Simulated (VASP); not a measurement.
# SbC3N3 (C2) in VASP: single point with r2SCAN

Aim: the single point of SbC3N3 with r2SCAN.

Program: VASP 6.6.1. These are calculated values, not measurements. Logs are shortened: lines on timing, memory, paths and dates and some standing lists are left out, and cuts for length are marked.

## Step 1: The cell of the first run

It takes space group C2 (No. 5, monoclinic). Conventional cell: a = 9.416 Å, b = 7.015 Å, c = 9.261 Å, α = 90.00°, β = 95.66°, γ = 90.00°. Sb (site symmetry 1) has 3 C at 2.18 to 2.20 Å and 3 N at 2.64 to 2.77 Å within 2.9 Å. Within 1.6 Å of C (site symmetry 1) lie 1 N at 1.15 Å. C (site symmetry 1) has 1 N at 1.15 Å within 1.6 Å. C (site symmetry 1) has 1 N at 1.15 Å within 1.5 Å. N (site symmetry 1) has 1 C at 1.15 Å within 1.5 Å. N (site symmetry 1) has 1 C at 1.15 Å within 1.6 Å. Within 1.6 Å of N (site symmetry 1) lie 1 C at 1.15 Å.

## Step 2: Single point, r2SCAN

File POSCAR:

```
SbC3N3
1.0
    4.7028279948      3.5074621175      0.2227258381
    4.7028279948     -3.5074621175      0.2227258381
    1.3490975013      0.0000000000     -9.1622573129
Sb C N
2 6 6
Direct
    0.3053840837      0.3354846855      0.7395347618
    0.6645153145      0.6946159163      0.2604652382
    0.4358042445      0.0274357959      0.6066660793
    0.9725642041      0.5641957555      0.3933339207
    0.9609861743      0.2544413093      0.7474783245
    0.7455586907      0.0390138257      0.2525216755
    0.3868620089      0.0794246926      0.9252344877
    0.9205753074      0.6131379911      0.0747655123
    0.4436056769      0.9538328911      0.0263547147
    0.0461671089      0.5563943231      0.9736452853
    0.7729481389      0.2291875703      0.7484918063
    0.7708124297      0.2270518611      0.2515081937
    0.5125425781      0.8743259605      0.5300113504
    0.1256740395      0.4874574219      0.4699886496
```

File INCAR.step1:

```
SYSTEM = SbC3N3
  ALGO = Normal
  EDIFF = 1E-4
  ENCUT = 520
  GGA = PE
  ISMEAR = -1
  LASPH = .TRUE.
  LCHARG = .FALSE.
  LREAL = .FALSE.
  LWAVE = .TRUE.
  NBANDS = 45
  NELM = 60
  PREC = Accurate
  SIGMA = 0.1
```

File INCAR.step2:

```
SYSTEM = SbC3N3
  ALGO = Normal
  EDIFF = 1E-7
  ENCUT = 520
  ISIF = 2
  ISMEAR = -1
  ISTART = 1
  LASPH = .TRUE.
  LCHARG = .FALSE.
  LMIXTAU = .TRUE.
  LREAL = .FALSE.
  LWAVE = .FALSE.
  METAGGA = R2SCAN
  NBANDS = 45
  NELM = 60
  PREC = Accurate
  SIGMA = 0.1
```

File KPOINTS:

```
k-points
0
G
  4 4 2
  0 0 0
```

Potentials or basis: VASP PAW PBE potentials, release 64 (Sb, C, N).

Command:

```bash
$ cat potpaw_PBE.64/Sb/POTCAR potpaw_PBE.64/C/POTCAR potpaw_PBE.64/N/POTCAR > POTCAR
$ cp INCAR.step1 INCAR
$ mpirun -np 1 vasp_std > vasp.out
$ cp INCAR.step2 INCAR
$ mpirun -np 1 vasp_std > vasp.out
```

OUTCAR:

```text
SYSTEM = SbC3N3
   EDIFF = 1E-7
   ENCUT = 520
   ISIF = 2
   ISMEAR = -1
   ISTART = 1
   LASPH = .TRUE.
   LREAL = .FALSE.
   METAGGA = R2SCAN
   NELM = 60
   PREC = Accurate

 ion  position               nearest neighbor table
   1  0.305  0.335  0.740-   7 2.18   3 2.19   5 2.20  11 2.64  10 2.74  14 2.77
   2  0.665  0.695  0.260-   8 2.18   4 2.19   6 2.20  12 2.64   9 2.74  13 2.77
   3  0.436  0.027  0.607-  13 1.15   1 2.19
   4  0.973  0.564  0.393-  14 1.15   2 2.19
   5  0.961  0.254  0.747-  11 1.15   1 2.20
   6  0.746  0.039  0.253-  12 1.15   2 2.20
   7  0.387  0.079  0.925-   9 1.15   1 2.18
   8  0.921  0.613  0.075-  10 1.15   2 2.18
   9  0.444  0.954  0.026-   7 1.15   2 2.74
  10  0.046  0.556  0.974-   8 1.15   1 2.74
  11  0.773  0.229  0.748-   5 1.15   1 2.64
  12  0.771  0.227  0.252-   6 1.15   2 2.64
  13  0.513  0.874  0.530-   3 1.15   2 2.77
  14  0.126  0.487  0.470-   4 1.15   1 2.77

  LATTYP: Found a base centered monoclinic cell.
 ALAT       =     9.4161983725
 B/A-ratio  =     0.7449847547
 C/A-ratio  =     0.9835231098
 COS(beta)  =    -0.0987089672

  Lattice vectors:

 A1 = (  -4.7028279948,  -3.5074621175,  -0.2227258381)
 A2 = (  -4.7028279948,   3.5074621175,  -0.2227258381)
 A3 = (   1.3490975013,   0.0000000000,  -9.1622573129)

Analysis of symmetry for initial positions (statically):
=====================================================================
 Subroutine PRICEL returns:
 Original cell was already a primitive cell.

 Routine SETGRP: Setting up the symmetry group for a
 base centered monoclinic supercell.

 Subroutine GETGRP returns: Found  2 space group operations
 (whereof  2 operations were pure point group operations)
 out of a pool of  4 trial point group operations.

The static configuration has the point symmetry C_2 .

Analysis of symmetry for dynamics (positions and initial velocities):
=====================================================================
 Subroutine PRICEL returns:
 Original cell was already a primitive cell.

 Routine SETGRP: Setting up the symmetry group for a
 base centered monoclinic supercell.

 Subroutine GETGRP returns: Found  2 space group operations
 (whereof  2 operations were pure point group operations)
 out of a pool of  4 trial point group operations.

The dynamic configuration has the point symmetry C_2 .

 Subroutine INISYM returns: Found  2 space group operations
 (whereof  2 operations are pure point group operations),
 and found     1 'primitive' translations

----------------------------------------------------------------------------------------

                                     Primitive cell

  volume of cell :     304.3705

  direct lattice vectors                    reciprocal lattice vectors
     4.702827995  3.507462117  0.222725838     0.105582723  0.142553215  0.015546539
     4.702827995 -3.507462117  0.222725838     0.105582723 -0.142553215  0.015546539
     1.349097501  0.000000000 -9.162257313     0.005133233  0.000000000 -0.108387566

  length of vectors
     5.870987008  5.870987008  9.261048706     0.178075336  0.178075336  0.108509053

  position of ions in fractional coordinates (direct lattice)
     0.305384084  0.335484685  0.739534762
     0.664515315  0.694615916  0.260465238
     0.435804244  0.027435796  0.606666079
     0.972564204  0.564195756  0.393333921
     0.960986174  0.254441309  0.747478325
     0.745558691  0.039013826  0.252521675
     0.386862009  0.079424693  0.925234488
     0.920575307  0.613137991  0.074765512
     0.443605677  0.953832891  0.026354715
     0.046167109  0.556394323  0.973645285
     0.772948139  0.229187570  0.748491806
     0.770812430  0.227051861  0.251508194
     0.512542578  0.874325961  0.530011350
     0.125674039  0.487457422  0.469988650

  ion indices of the primitive-cell ions
   primitive index   ion index
                 1           1
                 2           2
                 3           3
                 4           4
                 5           5
                 6           6
                 7           7
                 8           8
                 9           9
                10          10
                11          11
                12          12
                13          13
                14          14

----------------------------------------------------------------------------------------

 KPOINTS: k-points

Automatic generation of k-mesh.
 Grid dimensions read from file:
 generate k-points for:    4    4    2

 Generating k-lattice:

  Cartesian coordinates                     Fractional coordinates (reciprocal lattice)
     0.026395681  0.035638304  0.003886635     0.250000000  0.000000000  0.000000000
     0.026395681 -0.035638304  0.003886635     0.000000000  0.250000000  0.000000000
     0.002566616  0.000000000 -0.054193783     0.000000000  0.000000000  0.500000000

  Length of vectors
     0.044518834  0.044518834  0.054254526

  Shift w.r.t. Gamma in fractional coordinates (k-lattice)
     0.000000000  0.000000000  0.000000000

 Subroutine IBZKPT returns following result:
 ===========================================

 Found     14 irreducible k-points:

 Following reciprocal coordinates:
            Coordinates               Weight
  0.000000  0.000000  0.000000      1.000000
  0.250000  0.000000  0.000000      4.000000
  0.500000  0.000000  0.000000      2.000000
  0.250000  0.250000  0.000000      2.000000
  0.500000  0.250000  0.000000      4.000000
 -0.250000  0.250000  0.000000      2.000000
  0.500000  0.500000  0.000000      1.000000
  0.000000  0.000000  0.500000      1.000000
  0.250000  0.000000  0.500000      4.000000
  0.500000  0.000000  0.500000      2.000000
  0.250000  0.250000  0.500000      2.000000
  0.500000  0.250000  0.500000      4.000000
 -0.250000  0.250000  0.500000      2.000000
  0.500000  0.500000  0.500000      1.000000
   k-points           NKPTS =     14   k-points in BZ     NKDIM =     14   number of bands    NBANDS=     45
   number of dos      NEDOS =    301   number of ions     NIONS =     14
   total plane-waves  NPLWV = 161280
   dimension x,y,z NGX =    48 NGY =   48 NGZ =   70
   dimension x,y,z NGXF=    96 NGYF=   96 NGZF=  140
   ions per type =               2   6   6
   NGX,Y,Z   is equivalent  to a cutoff of  13.59, 13.59, 12.57 a.u.
   NGXF,Y,Z  is equivalent  to a cutoff of  27.18, 27.18, 25.13 a.u.
 SYSTEM =  SbC3N3
   PREC   = accura    normal or accurate (medium, high low for compatibility)
   ISTART =      1    job   : 0-new  1-cont  2-samecut
   ICHARG =      0    charge: 1-file 2-atom 10-const
   ISPIN  =      1    spin polarized calculation?
   LNONCOLLINEAR =      F non collinear calculations
   LSORBIT =      F    spin-orbit coupling
   LASPH  =      T    aspherical Exc in radial PAW
   ENCUT  =  520.0 eV  38.22 Ry    6.18 a.u.  10.92 10.92 17.22*2*pi/ulx,y,z
   NELM   =     60;   NELMIN=  2; NELMDL=  0     # of ELM steps
   EDIFF  = 0.1E-06   stopping-criterion for ELM
   LREAL  =      F    real-space projection
   EDIFFG = 0.1E-05   stopping-criterion for IOM
   NSW    =      0    number of steps for IOM
   IBRION =     -1    ionic relax: 0-MD 1-quasi-New 2-CG
   NFREE  =      0    steps in history (QN), initial steepest desc. (CG)
   ISIF   =      2    stress and relaxation
   ISYM   =      2    0-nonsym 1-usesym 2-fastsym
   POTIM  = 0.5000    time-step for ionic-motion
   TEBEG  =    0.0;   TEEND  =   0.0 temperature during run
   PSTRESS=    0.0 pullay stress
   NELECT =      64.0000    total number of electrons
   NUPDOWN=      -1.0000    fix difference up-down
   EMIN   =  10.00;   EMAX   =-10.00  energy-range for DOS
   EFERMI =   0.00;   METHOD = LEGACY
   ISMEAR =    -1;   SIGMA  =   0.10  broadening in eV -4-tet -1-fermi 0-gaus
   EFERMI_NEDOS =   21; number of points for ismear=-14 and -15
   IALGO  =     38    algorithm
   IMIX   =      4    mixing-type and parameters
     AMIX     =   0.40;   BMIX     =  1.00
     AMIX_MAG =   1.60;   BMIX_MAG =  1.00
  volume/ion in A,a.u.               =      21.74       146.71
  Fermi-wavevector in a.u.,A,eV,Ry     =   0.973496  1.839640 12.894153  0.947693
  Thomas-Fermi vector in A             =   2.103880
   LORBIT       =      0    0 simple, 1 ext, 2 COOP (PROOUT), +10 PAW based schemes
   METAGGA = R2SCAN    functional components
   LHFCALC =     F    Hartree Fock is set to
   AEXX    =    0.0000 exact exchange contribution
   IVDW    =     0    specifies the selected vdW correction
   LEPSILON=     F    determine dielectric tensor
   LRPA    =     F    only Hartree local field effects (RPA)
 non-spin polarized calculation
  energy-cutoff  :      520.00
  volume of cell :      304.37
 maximum number of plane-waves:      8224
 NGX is ok and might be reduce to    48

 number of electron      64.0000000 magnetization

 Free energy of the ion-electron system (eV)
  ---------------------------------------------------
  ext. energy  EPLUGINS =         0.00000000
  ---------------------------------------------------
  free energy    TOTEN  =      -157.06445334 eV

  energy without entropy =     -157.06445334  energy(sigma->0) =     -157.06445334

 E-fermi :   0.1144     XC(G=0):  -7.4532

 val. band max:       -2.0640428117   @ k =   0.0000   0.0000   0.0000
 cond. band min:       2.5207083025   @ k =   0.5000   0.0000   0.5000
 fundamental gap:      4.5847511142
 Fermi energy:         0.1143629233

 k-point     1 :       0.0000    0.0000    0.0000
  band No.  band energies     occupation
      1     -19.3199      2.00000
      2     -19.1986      2.00000
      3     -19.1608      2.00000
      4     -19.0879      2.00000
      5     -19.0827      2.00000
      6     -19.0494      2.00000
[... 647 lines left out ...]
     43       5.2616      0.00000
     44       5.3927      0.00000
 [bands above 44 left out]

------------------------ aborting loop because EDIFF is reached ----------------------------------------

  FORCE on cell =-STRESS in cart. coord.  units (eV):
  Direction    XX          YY          ZZ          XY          YZ          ZX
  --------------------------------------------------------------------------------------
  -------------------------------------------------------------------------------------
  Total        1.5248688      1.4997202      1.4500063      0.0000000      0.0000000     -0.0400788
  in kB        8.0267629      7.8943835      7.6326941      0.0000000      0.0000000     -0.2109707
  external PRESSURE =       7.8512802 kB  Pullay stress =       0.0000000 kB

 VOLUME and BASIS-vectors are now :
 -----------------------------------------------------------------------------
  energy-cutoff  :      520.00
  volume of cell :      304.37
      direct lattice vectors                 reciprocal lattice vectors
     4.702827995  3.507462117  0.222725838     0.105582723  0.142553215  0.015546539
     4.702827995 -3.507462117  0.222725838     0.105582723 -0.142553215  0.015546539
     1.349097501  0.000000000 -9.162257313     0.005133233  0.000000000 -0.108387566

 POSITION                                       TOTAL-FORCE (eV/Angst)
 -----------------------------------------------------------------------------------
      4.01160     -0.10558     -6.63307         0.162147     -0.086558      0.050648
      6.74315     -0.10558     -2.08374        -0.162147     -0.086558     -0.050648
      2.99699      1.43234     -5.45526         0.213005     -0.425509     -0.394567
      7.75776      1.43234     -3.26155        -0.213005     -0.425509      0.394567
      6.72437      2.47818     -6.57788         0.512216      0.337882      0.024429
      4.03039      2.47818     -2.13892        -0.512216      0.337882     -0.024429
      3.44110      1.07832     -8.37338         0.064120     -0.334857      0.508289
      7.31366      1.07832     -0.34342        -0.064120     -0.334857     -0.508289
      6.60747     -1.78960      0.06978        -0.095538      0.380527     -0.553579
      4.14729     -1.78960     -8.78658         0.095538      0.380527      0.553579
      5.72266      1.90722     -6.63467        -0.585380     -0.343539     -0.034507
      5.03209      1.90722     -2.08213         0.585380     -0.343539      0.034507
      7.23724     -1.26894     -4.54721        -0.259484      0.472054      0.419366
      3.51751     -1.26894     -4.16960         0.259484      0.472054     -0.419366
 -----------------------------------------------------------------------------------
    total drift:                                0.000000     -0.002036     -0.000000

  FREE ENERGIE OF THE ION-ELECTRON SYSTEM (eV)
  ---------------------------------------------------
  free  energy   TOTEN  =      -157.0644533376 eV

  energy  without entropy=     -157.0644533374  energy(sigma->0) =     -157.06445334
```

Run time: 24 min. Hardware: 1 thread of Oxide Virtual Turin-like, shared host; peak memory 0.48 GiB.

Results:

| Item | Value |
| --- | --- |
| Free energy | -157.0645 eV |
| Pressure | 0.8 GPa |
| Largest force | 0.683 eV/Å |
| Band gap on the k mesh | 4.58 eV (least direct gap 4.60 eV) |

Forces in eV/Å, atoms in the order of the input:
```
Sb   0.162 -0.087  0.051
Sb  -0.162 -0.087 -0.051
C    0.213 -0.426 -0.395
C   -0.213 -0.426  0.395
C    0.512  0.338  0.024
C   -0.512  0.338 -0.024
C    0.064 -0.335  0.508
C   -0.064 -0.335 -0.508
N   -0.096  0.381 -0.554
N    0.096  0.381  0.554
N   -0.585 -0.344 -0.035
N    0.585 -0.344  0.035
N   -0.259  0.472  0.419
N    0.259  0.472 -0.419
```

Levels at points of the mesh, in eV from the valence-band top:
| k point | band 28 | band 29 | band 30 | band 31 | band 32 | band 33 | band 34 | band 35 | band 36 | band 37 |
| --- | --- | --- | --- | --- | --- | --- | --- | --- | --- | --- |
| (0.00, 0.00, 0.00) | -1.74 | -1.59 | -1.53 | -0.46 | 0.00 | 4.60 | 4.76 | 4.85 | 5.14 | 5.14 |
| (0.50, 0.00, 0.00) | -1.73 | -1.65 | -1.59 | -0.85 | -0.24 | 4.70 | 4.91 | 5.37 | 5.44 | 5.57 |
| (0.50, 0.50, 0.00) | -1.56 | -1.54 | -1.51 | -1.23 | -0.48 | 4.68 | 5.22 | 5.74 | 5.75 | 5.90 |
| (0.00, 0.00, 0.50) | -1.80 | -1.66 | -1.57 | -0.35 | -0.24 | 4.72 | 4.75 | 5.12 | 5.15 | 5.40 |
| (0.50, 0.00, 0.50) | -1.70 | -1.63 | -1.60 | -0.72 | -0.18 | 4.58 | 4.95 | 5.29 | 5.33 | 5.66 |
| (0.50, 0.50, 0.50) | -1.68 | -1.56 | -1.54 | -0.96 | -0.91 | 5.16 | 5.32 | 5.45 | 5.73 | 5.92 |

Caveat: the PAW data sets were made with another functional, which shifts forces and pressure a little; spin-orbit coupling is left out, which moves the levels of the heavy elements. A k mesh can miss the band edges.
